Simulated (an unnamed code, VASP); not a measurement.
# AlN in VASP and in the unnamed code

Contents of INCAR:

```
ALGO     = Normal         # electronic algorithm
EDIFF    = 1E-7           # SCF threshold, eV
EDIFFG   = -0.002         # ionic threshold
ENCUT    = 520            # plane-wave cutoff, eV
GGA      = PS             # functional
GGA_COMPAT= False        
IBRION   = 2              # ionic algorithm
ISIF     = 2              # what is computed and relaxed
ISMEAR   = 0              # smearing method
LASPH    = True           # aspherical terms in the spheres
LCHARG   = False          # write CHGCAR
LREAL    = False          # projectors in reciprocal space
LWAVE    = False          # write WAVECAR
NELM     = 120            # most SCF steps
NELMIN   = 4            
NSW      = 60             # ionic steps
PREC     = Accurate       # precision mode
SIGMA    = 0.02           # smearing width, eV
```

Contents of KPOINTS:

```
k-points
0
Gamma
  8 8 4
```

File POSCAR:

```
AlN
1.0
    3.1449155732      0.0000000000      0.0000000000
   -1.5724577866      2.6887621164      0.0000000000
    0.0000000000      0.0000000000      4.9735310039
Al N
2 2
Direct
    0.3329399654      0.6658799308     -0.0004860971
    0.6670600346      0.3341200692      0.4995139029
    0.3320004317      0.6640008635      0.3824860971
    0.6679995683      0.3359991365      0.8824860971
```

Input for the unnamed code:

```yaml
crystal:
  lattice:
    - [3.1449155732, 0.0, 0.0]
    - [-1.5724577866, 2.6887621164, 0.0]
    - [0.0, 0.0, 4.9735310039]
  atoms:
    - { symbol: Al, position: [0.3329399654, 0.6658799308, -0.0004860971] }
    - { symbol: Al, position: [0.6670600346, 0.3341200692, 0.4995139029] }
    - { symbol: "N", position: [0.3320004317, 0.6640008635, 0.3824860971] }
    - { symbol: "N", position: [0.6679995683, 0.3359991365, 0.8824860971] }
basis:
  ecutwfc: 420
kpoints:
  mp_grid: { grid: [8, 8, 4] }
hamiltonian:
  xc: pbesol
scf:
  occupations: { method: gaussian, width: 0.02 }
output:
  forces: true
  stress: true
  eigenvalues: true
relax:
  adjacent_minimum: "off"
  f_tol: 0.002
  max_steps: 40
```

Change from the starting cell: strained cell.

Alike in both runs: task relaxation of the atoms; functional PBEsol; k mesh 8 × 8 × 4; occupations gaussian, width 0.02 eV; no spin polarisation.

|  | VASP | unnamed code |
| --- | --- | --- |
| version | VASP 6.6.1 | unnamed code |
| potentials or method | VASP PAW PBE potentials, release 64 (Al, N) | scalar-relativistic, plane waves, PAW |
| plane-wave cutoff (eV) | 520 | 420 |
| valence electrons in the cell | 16 | 16 |

|  | VASP | unnamed code | unnamed code less VASP |
| --- | --- | --- | --- |
| gap on the k mesh at the Fermi level, each at its own relaxed structure (eV) | 4.04 | 4.02 | -0.016 |

VASP's potentials were made for PBE, not for PBEsol. The unnamed code's warnings: stress scf threshold loose.

Cost of the runs:

|  | VASP | unnamed code |
| --- | --- | --- |
| wall time | not given | 0.89 s |
| run on | 1 core | 8 threads |
| processor | virtual AMD Turin | Intel Xeon 6975P-C (Granite Rapids) |
| launch command | `mpirun -np 1 vasp_std > vasp.out` | `dft run input.yaml --threads 8 --pin off --max-ram 22528MiB --backend cpu --events-out ev --progress --plain --runs-dir out` |

Each time is that of a single run on a host shared with other jobs, which can slow it. The unnamed code's time covers its whole relaxation, of 3 steps. The unnamed code was a development build. These times show the scale of the cost.
